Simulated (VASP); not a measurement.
## W: single point with LDA

Crystal: W.

```
CELL_PARAMETERS angstrom
-1.56766 1.56766 1.56766
1.56766 -1.56766 1.56766
1.56766 1.56766 -1.56766
ATOMIC_POSITIONS crystal
W 0.00000 0.00000 0.00000
```

* Program: VASP 6.6.1
* Task: single point
* Functional: LDA
* Potentials or basis: VASP PAW LDA potentials, release 64 (W_sv)
* Cutoff: 500 eV
* k mesh: 22 × 22 × 22
* Occupations: fermi-dirac, width 0.05 eV
* Spin: no spin polarisation

* Pressure: 1.9 GPa
* Band gap on the k mesh: zero (bands 7 and 8 overlap by 6.66 eV)

Levels at points of the mesh, in eV from the Fermi level:
| k point | band 5 | band 6 | band 7 | band 8 | band 9 | band 10 |
| --- | --- | --- | --- | --- | --- | --- |
| (0.00, 0.00, 0.00) | -9.71 | -1.32 | -1.32 | -1.32 | 2.24 | 2.24 |
| (0.50, 0.00, 0.00) | -6.46 | -3.74 | 0.92 | 2.16 | 3.16 | 6.38 |
| (0.50, 0.50, 0.50) | -6.10 | -6.10 | 5.34 | 5.34 | 5.34 | 8.57 |

Wall time 56 s on 1 thread of Intel Xeon 8481C, with other jobs on the host, peak memory 0.16 GiB.

Caveat: spin-orbit coupling is left out, which moves the levels of the heavy elements.
